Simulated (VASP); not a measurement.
## AlP: single point with PBE+D3(BJ)

Slab: AlP, a slab with vacuum.

```
Al P
1.0
     3.92631    0.00000    0.00000
    -1.96315    3.40028    0.00000
     0.00000    0.00000   17.51751
Al P
1 1
Direct
  0.33333 0.66667 0.25739
  0.66667 0.33333 0.25689
```

| Property | Result |
| --- | --- |
| Program | VASP 6.6.1 |
| Task | single point |
| Functional | PBE |
| Dispersion | D3(BJ) |
| Potentials or basis | VASP PAW PBE potentials, release 64 (Al, P) |
| Cutoff | 400 eV |
| k mesh | 9 × 9 × 1 |
| Occupations | gaussian, width 0.05 eV |
| Spin | no spin polarisation |
| Dipole correction | yes |
| Further INCAR settings | ALGO = Normal; EDIFF = 1e-06; NBANDS = 11; NELMDL = -8 |

```json
{
 "Band gap on the k mesh": "2.39 eV, indirect (least direct gap 2.67 eV)",
 "Dispersion energy per atom": "-0.126 eV"
}
```

Levels at points of the mesh, in eV from the valence-band top:
```tsv
k point	band 1	band 2	band 3	band 4	band 5	band 6	band 7	band 8
(0.00, 0.00, 0.00)	-10.61	-1.90	-0.93	-0.93	2.40	4.43	4.58	4.58
```

Wall time 100 s on 1 thread of AMD EPYC 7R13, on a shared host, peak memory 0.26 GiB.
